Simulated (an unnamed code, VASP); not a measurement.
## Cu19Mo: VASP beside the unnamed code

```
Cu Mo
1.0
     5.03915    0.00000    0.00000
    -2.51957    4.36403    0.00000
     0.00000    0.00000   20.22893
Cu Mo
19 1
Direct
  0.00000 0.00000 0.29672
  0.99954 0.49977 0.29675
  0.50023 0.00046 0.29675
  0.50023 0.49977 0.29675
  0.33326 0.16663 0.39793
  0.33333 0.66667 0.39802
  0.83337 0.16663 0.39793
  0.83337 0.66674 0.39793
  0.66667 0.33333 0.49919
  0.66739 0.83370 0.49938
  0.16630 0.33261 0.49938
  0.16630 0.83370 0.49938
  0.00071 0.50035 0.60106
  0.00000 0.00000 0.60144
  0.49965 0.50035 0.60106
  0.49965 0.99929 0.60106
  0.33470 0.16735 0.70388
  0.83265 0.66530 0.70388
  0.83265 0.16735 0.70388
  0.33333 0.66667 0.70759
```

Alike in both runs: functional PBEsol; k mesh 6 × 6 × 1; occupations methfessel-paxton of order 1, width 0.1 eV; no spin polarisation.

The unnamed code relaxed the structure, and its values are those at the end. VASP's run is a single point on that final structure, the one shown.

|  | VASP | unnamed code |
| --- | --- | --- |
| version | VASP 6.6.1 | unnamed code |
| potentials or method | VASP PAW PBE potentials, release 64 (Cu, Mo_sv) | scalar-relativistic, plane waves, PAW |
| plane-wave cutoff (eV) | 520 | 420 |
| valence electrons in the cell | 223 | 375 |

```tsv
	VASP	unnamed code	unnamed code less VASP
gap on the k mesh at the Fermi level (eV)	none	none	-
rms of the force components (eV/Å)	0.013	0.012	-0.0012
```

VASP's potentials were made for PBE, not for PBEsol, and the unnamed code warns of the same on its side. A gap of «none» marks a metal or a gap that the smearing closes. VASP's potentials hold 223 valence electrons a cell and the unnamed code's 375, so a difference there can come from the potentials and not from the codes. The unnamed code's warnings: structure snapped to symmetry, vacuum density over bound.

Cost of the runs:

|  | VASP | unnamed code |
| --- | --- | --- |
| wall time | not given | 54 s |
| run on | 1 core | 4 threads |
| processor | virtual AMD Turin | Intel Xeon Platinum 8488C (Sapphire Rapids) |
| launch command | `mpirun -np 1 vasp_std > vasp.out` | `dft run input.yaml --threads 4 --pin off --max-ram 10240MiB --backend cpu --events-out ev --progress --plain --runs-dir out` |

Each run was timed once on a host shared with other jobs, which can slow it. The unnamed code's time covers its whole relaxation, of 3 steps. The unnamed code was a development build.
